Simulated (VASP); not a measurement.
Si: single point with LDA

Crystal: Si.

```
Si
1.0
     0.00000    0.00000   -3.81651
    -3.30102   -3.30102   -1.90825
   -11.37678    8.07577    0.95413
Si
12
Direct
  0.84800 0.50295 0.27871
  0.18739 0.16356 0.95749
  0.51770 0.33326 0.61810
  0.49031 0.21834 0.27871
  0.82970 0.87894 0.95749
  0.16000 0.04864 0.61810
  0.06016 0.96964 0.06071
  0.39955 0.63025 0.73950
  0.72985 0.79995 0.40011
  0.27815 0.75165 0.49670
  0.60846 0.92134 0.15731
  0.94785 0.58195 0.83609
```

This cell differs from its parent crystal: the part above a cut slid along it.

```json
{
 "Program": "VASP 6.6.1",
 "Task": "single point",
 "Functional": "LDA",
 "Potentials or basis": "VASP PAW LDA potentials, release 64 (Si)",
 "Cutoff": "520 eV",
 "k mesh": "9 × 7 × 3",
 "Occupations": "gaussian, width 0.03 eV",
 "Spin": "no spin polarisation",
 "Dipole correction": "no",
 "Further INCAR settings": "ALGO = Normal; EDIFF = 1e-06; NBANDS = 36; ISYM = 0"
}
```

| Item | Value |
| --- | --- |
| Pressure | 9.6 GPa |
| Largest force | 17.198 eV/Å |
| Band gap on the k mesh | zero (bands 24 and 25 overlap by 0.35 eV) |

Forces in eV/Å, atoms in the order of the input:
```
Si   -0.082   0.010  -0.243
Si    3.367 -10.087  -5.577
Si    0.003   0.006  -0.053
Si   -0.010   0.082   0.243
Si   10.087  -3.367   5.577
Si   -0.006  -0.003   0.053
Si  -12.161  12.161   0.000
Si   -0.090   0.090   0.000
Si    0.034  -0.034   0.000
Si    0.003  -0.003   0.000
Si   -0.748   0.748   0.000
Si   -0.398   0.398   0.000
```

Stress tensor (GPa, compression positive):
```
10.68 -6.33  2.59
-6.33 10.68  2.59
 2.59  2.59  7.38
```

Levels at points of the mesh, in eV from the Fermi level:
```csv
k point,band 22,band 23,band 24,band 25,band 26,band 27
"(0.00, 0.00, 0.00)",-1.66,-1.51,-1.45,0.21,0.59,1.03
```

Wall time 20 min on 1 thread of Intel Xeon 8259CL, with other jobs on the host, peak memory 0.63 GiB.

Caveat: the cell differs from its parent crystal (the part above a cut slid along it); the cell stands under pressure; semilocal functionals underestimate gaps, and a narrow one can read as zero; forces of over 1 eV/Å act on the atoms, so gaps and moduli don't describe the material at rest.
